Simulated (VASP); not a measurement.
# AlN in VASP: settings compared

Aim: see how the results for AlN move with the level of theory and the settings. Levels: LDA, PBE. Tasks: single point.

All numbers are computed with VASP 6.6.1; they aren't measurements. Logs are shortened: lines on timing, memory, paths and dates and some standing lists are left out, and cuts for length are marked.

## Step 1: The cell of the first run

The typed cell holds 16 atoms: a = 6.260 Å, b = 6.260 Å, c = 5.018 Å, α = 90.00°, β = 90.00°, γ = 120.00°.

## Step 2: Single point, LDA

INCAR

```
  PREC = Accurate
  ENCUT = 600
  EDIFF = 1E-6
  ISMEAR = -1
  SIGMA = 0.01
  LREAL = False
  LASPH = True
  NELM = 120
  ALGO = Normal
  ISIF = 2
  LWAVE = False
  LCHARG = False
  GGA = CA
  NBANDS = 46
  GGA_COMPAT = False
```

KPOINTS

```
Automatic mesh
0
Gamma
  1 1 2
  0.25 0.25 0.25
```

POSCAR

```
AlN
1.0
    6.2604124020      0.0000000589      0.0000000000
   -3.1302062520      5.4216761488      0.0000000000
    0.0000000000      0.0000000000      5.0180581700
Al N
8 8
Direct
    0.3335503490      0.1664676804      0.5000246546
    0.3335503490      0.6664676804      0.5000246546
    0.8335503490      0.1664676804      0.5000246546
    0.8335503490      0.6664676804      0.5000246546
    0.1664676804      0.3335503490      0.0000246546
    0.1664676804      0.8335503490      0.0000246546
    0.6664676804      0.3335503490      0.0000246546
    0.6664676804      0.8335503490      0.0000246546
    0.3319623629      0.1680196077      0.8799753454
    0.1680196077      0.3319623629      0.3799753454
    0.3319623629      0.6680196077      0.8799753454
    0.1680196077      0.8319623629      0.3799753454
    0.8319623629      0.1680196077      0.8799753454
    0.6680196077      0.3319623629      0.3799753454
    0.8319623629      0.6680196077      0.8799753454
    0.6680196077      0.8319623629      0.3799753454
```

Potentials or basis: VASP PAW LDA potentials, release 64 (Al, N).

Started as:

```sh
$ cat potpaw_LDA.64/Al/POTCAR potpaw_LDA.64/N/POTCAR > POTCAR
$ mpirun -np 1 vasp_std > vasp.out
```

OUTCAR:

```text
PREC = Accurate
   ENCUT = 600
   EDIFF = 1E-6
   ISMEAR = -1
   LREAL = False
   LASPH = True
   NELM = 120
   ISIF = 2
   GGA = CA

 ion  position               nearest neighbor table
   1  0.334  0.166  0.500-  10 1.89   9 1.91  14 1.91  12 1.91   6 3.09   6 3.09   7 3.09   7 3.09
                             5 3.09   5 3.09   2 3.13   2 3.13   4 3.13   4 3.13   3 3.13   3 3.13
   2  0.334  0.666  0.500-  12 1.89  11 1.91  16 1.91  10 1.91   5 3.09   5 3.09   8 3.09   8 3.09
                             6 3.09   6 3.09   1 3.13   1 3.13   3 3.13   3 3.13   4 3.13   4 3.13
   3  0.834  0.166  0.500-  14 1.89  13 1.91  10 1.91  16 1.91   8 3.09   8 3.09   5 3.09   5 3.09
                             7 3.09   7 3.09   4 3.13   4 3.13   2 3.13   2 3.13   1 3.13   1 3.13
   4  0.834  0.666  0.500-  16 1.89  15 1.91  12 1.91  14 1.91   7 3.09   7 3.09   6 3.09   6 3.09
                             8 3.09   8 3.09   3 3.13   3 3.13   1 3.13   1 3.13   2 3.13   2 3.13
   5  0.166  0.334  0.000-   9 1.89  10 1.91  11 1.91  13 1.91   2 3.09   2 3.09   3 3.09   3 3.09
                             1 3.09   1 3.09   6 3.13   6 3.13   8 3.13   8 3.13   7 3.13   7 3.13
   6  0.166  0.834  0.000-  11 1.89  12 1.91   9 1.91  15 1.91   1 3.09   1 3.09   4 3.09   4 3.09
                             2 3.09   2 3.09   5 3.13   5 3.13   7 3.13   7 3.13   8 3.13   8 3.13
   7  0.666  0.334  0.000-  13 1.89  14 1.91  15 1.91   9 1.91   4 3.09   4 3.09   1 3.09   1 3.09
                             3 3.09   3 3.09   8 3.13   8 3.13   6 3.13   6 3.13   5 3.13   5 3.13
   8  0.666  0.834  0.000-  15 1.89  16 1.91  13 1.91  11 1.91   3 3.09   3 3.09   2 3.09   2 3.09
                             4 3.09   4 3.09   7 3.13   7 3.13   5 3.13   5 3.13   6 3.13   6 3.13
   9  0.332  0.168  0.880-   5 1.89   1 1.91   6 1.91   7 1.91
[... 14 lines left out ...]
 A1 = (   6.2604124020,   0.0000000589,   0.0000000000)
 A2 = (  -3.1302062520,   5.4216761488,   0.0000000000)
 A3 = (   0.0000000000,   0.0000000000,   5.0180581700)

Analysis of symmetry for initial positions (statically):
=====================================================================
 Subroutine PRICEL returns following result:

  LATTYP: Found a hexagonal cell.
 ALAT       =     3.1302062010
 C/A-ratio  =     1.6031078618

  Lattice vectors:

 A1 = (   3.1302062010,   0.0000000294,   0.0000000000)
 A2 = (  -1.5651031260,   2.7108380744,   0.0000000000)
 A3 = (   0.0000000000,   0.0000000000,   5.0180581700)

   4 primitive cells build up your supercell.

 Routine SETGRP: Setting up the symmetry group for a
 hexagonal supercell.

 Subroutine GETGRP returns: Found  2 space group operations
 (whereof  1 operations were pure point group operations)
 out of a pool of 24 trial point group operations.

The static configuration has the point symmetry C_1 .
 The point group associated with its full space group is C_1h.

[... 122 lines left out ...]
   NELECT =      64.0000    total number of electrons
   NUPDOWN=      -1.0000    fix difference up-down
   EMIN   =  10.00;   EMAX   =-10.00  energy-range for DOS
   EFERMI =   0.00;   METHOD = LEGACY
   ISMEAR =    -1;   SIGMA  =   0.01  broadening in eV -4-tet -1-fermi 0-gaus
   EFERMI_NEDOS =   21; number of points for ismear=-14 and -15
   IALGO  =     38    algorithm
   IMIX   =      4    mixing-type and parameters
     AMIX     =   0.40;   BMIX     =  1.00
     AMIX_MAG =   1.60;   BMIX_MAG =  1.00
  volume/ion in A,a.u.               =      10.65        71.84
  Fermi-wavevector in a.u.,A,eV,Ry     =   1.181347  2.232422 18.988023  1.395580
  Thomas-Fermi vector in A             =   2.317622
   LORBIT       =      0    0 simple, 1 ext, 2 COOP (PROOUT), +10 PAW based schemes
   GGA     = CA    functional components
   LHFCALC =     F    Hartree Fock is set to
   AEXX    =    0.0000 exact exchange contribution
   IVDW    =     0    specifies the selected vdW correction
   LEPSILON=     F    determine dielectric tensor
   LRPA    =     F    only Hartree local field effects (RPA)
 non-spin polarized calculation
  energy-cutoff  :      600.00
  volume of cell :      170.32
 maximum number of plane-waves:      5682
   NGX = 25   NGY = 25   NGZ = 21

 number of electron      64.0000000 magnetization

 Free energy of the ion-electron system (eV)
  ---------------------------------------------------
  ext. energy  EPLUGINS =         0.00000000
  ---------------------------------------------------
  free energy    TOTEN  =      -132.76947637 eV

  energy without entropy =     -132.76947637  energy(sigma->0) =     -132.76947637

 E-fermi :   5.5551     XC(G=0): -11.1712

 val. band max:        5.2923973267   @ k =  -0.2500  -0.2500   0.1250
 cond. band min:      10.8842666620   @ k =  -0.2500   0.5000   0.1250
 fundamental gap:      5.5918693353
 Fermi energy:         5.5550733109

 k-point     1 :       0.2500    0.2500    0.1250
  band No.  band energies     occupation
      1      -8.6319      2.00000
      2      -7.9808      2.00000
      3      -7.9808      2.00000
      4      -6.9145      2.00000
      5      -6.9110      2.00000
      6      -6.6529      2.00000
[... 365 lines left out ...]
     43      14.3740      0.00000
     44      14.4493      0.00000
 [bands above 44 left out]

------------------------ aborting loop because EDIFF is reached ----------------------------------------

  FORCE on cell =-STRESS in cart. coord.  units (eV):
  Direction    XX          YY          ZZ          XY          YZ          ZX
  --------------------------------------------------------------------------------------
  -------------------------------------------------------------------------------------
  Total       -9.8208297    -10.7999192     -5.3151777     -0.8479164     -0.0034321     -0.0019815
  in kB      -92.3818281   -101.5918528    -49.9984059     -7.9761151     -0.0322850     -0.0186398
  external PRESSURE =     -81.3240289 kB  Pullay stress =       0.0000000 kB

 VOLUME and BASIS-vectors are now :
 -----------------------------------------------------------------------------
  energy-cutoff  :      600.00
  volume of cell :      170.32
      direct lattice vectors                 reciprocal lattice vectors
     6.260412402  0.000000059  0.000000000     0.159733885  0.092222403  0.000000000
    -3.130206252  5.421676149  0.000000000    -0.000000002  0.184444804  0.000000000
     0.000000000  0.000000000  5.018058170     0.000000000  0.000000000  0.199280273

 POSITION                                       TOTAL-FORCE (eV/Angst)
 -----------------------------------------------------------------------------------
      1.56708      0.90253      2.50915         0.111342     -0.066004      0.018958
      0.00198      3.61337      2.50915         0.111342     -0.066004      0.018958
      4.69729      0.90253      2.50915         0.111342     -0.066004      0.018958
      3.13219      3.61337      2.50915         0.111342     -0.066004      0.018958
     -0.00193      1.80840      0.00012        -0.112831      0.063423      0.018958
     -1.56703      4.51924      0.00012        -0.112831      0.063423      0.018958
[... 8 lines left out ...]
      3.11739      3.62179      4.41577         0.176238     -0.100031     -0.018958
      1.57786      4.51063      1.90674        -0.174748      0.102611     -0.018958
 -----------------------------------------------------------------------------------
    total drift:                                0.000004      0.000007      0.003099

  FREE ENERGIE OF THE ION-ELECTRON SYSTEM (eV)
  ---------------------------------------------------
  free  energy   TOTEN  =      -132.7694763731 eV

  energy  without entropy=     -132.7694763731  energy(sigma->0) =     -132.76947637
```

Run time: 1.9 min. Hardware: 1 thread of Intel Xeon (Emerald Rapids), shared host; peak memory 0.26 GiB.

What came out:

* Free energy: -132.7695 eV
* Pressure: -8.1 GPa
* Largest force: 0.204 eV/Å
* Band gap on the k mesh: 5.59 eV

Forces on the atoms (eV/Å):
```
Al   0.111 -0.066  0.019
Al   0.111 -0.066  0.019
Al   0.111 -0.066  0.019
Al   0.111 -0.066  0.019
Al  -0.113  0.063  0.019
Al  -0.113  0.063  0.019
Al  -0.113  0.063  0.019
Al  -0.113  0.063  0.019
N    0.176 -0.100 -0.019
N   -0.175  0.103 -0.019
N    0.176 -0.100 -0.019
N   -0.175  0.103 -0.019
N    0.176 -0.100 -0.019
N   -0.175  0.103 -0.019
N    0.176 -0.100 -0.019
N   -0.175  0.103 -0.019
```

Caveat: the k points lie up to 0.58 Å⁻¹ apart; a shifted mesh leaves out Γ, where band edges can lie. A k mesh can miss the band edges.

## Step 3: Single point, PBE

INCAR

```
ALGO     = Normal         # electronic algorithm
EDIFF    = 1E-6           # SCF threshold, eV
ENCUT    = 600            # plane-wave cutoff, eV
GGA      = PE             # functional
GGA_COMPAT= F            
ISIF     = 2              # what is computed and relaxed
ISMEAR   = -1             # smearing method
LASPH    = T              # aspherical terms in the spheres
LCHARG   = F              # write CHGCAR
LREAL    = F              # projectors in reciprocal space
LWAVE    = F              # write WAVECAR
NBANDS   = 46             # bands
NELM     = 120            # most SCF steps
PREC     = Accurate       # precision mode
SIGMA    = 0.01           # smearing width, eV
```

KPOINTS

```
k-points
0
Gamma
  1 1 2
```

POSCAR is that of step 2.

Potentials or basis: VASP PAW PBE potentials, release 64 (Al, N).

Started as:

```sh
$ cat potpaw_PBE.64/Al/POTCAR potpaw_PBE.64/N/POTCAR > POTCAR
$ mpirun -np 1 vasp_std > vasp.out
```

It took 32 s on 1 thread of Intel Xeon 8481C, shared host; peak memory 0.29 GiB.

It converged, with:

| Item | Value |
| --- | --- |
| Free energy | -114.1678 eV |
| Pressure | 0.6 GPa |
| Largest force | 0.479 eV/Å |
| Band gap on the k mesh | 4.00 eV |

Forces on the atoms (eV/Å):
```
Al   0.112 -0.066 -0.428
Al   0.112 -0.066 -0.428
Al   0.112 -0.066 -0.428
Al   0.112 -0.066 -0.428
Al  -0.113  0.064 -0.428
Al  -0.113  0.064 -0.428
Al  -0.113  0.064 -0.428
Al  -0.113  0.064 -0.428
N    0.186 -0.106  0.428
N   -0.185  0.108  0.428
N    0.186 -0.106  0.428
N   -0.185  0.108  0.428
N    0.186 -0.106  0.428
N   -0.185  0.108  0.428
N    0.186 -0.106  0.428
N   -0.185  0.108  0.428
```

Stress tensor (GPa, compression positive):
```
 4.80 -0.69  0.00
-0.69  4.01  0.00
 0.00  0.00 -6.99
```

Levels at points of the mesh, in eV from the valence-band top:
| k point | band 28 | band 29 | band 30 | band 31 | band 32 | band 33 | band 34 | band 35 | band 36 | band 37 |
| --- | --- | --- | --- | --- | --- | --- | --- | --- | --- | --- |
| (0.00, 0.00, 0.00) | -0.66 | -0.62 | -0.16 | -0.15 | 0.00 | 4.00 | 5.58 | 5.58 | 5.59 | 5.64 |
| (0.00, 0.00, 0.50) | -1.33 | -0.51 | -0.51 | -0.47 | -0.47 | 5.08 | 5.08 | 5.14 | 5.14 | 5.14 |

Caveat: the k points lie up to 1.16 Å⁻¹ apart.
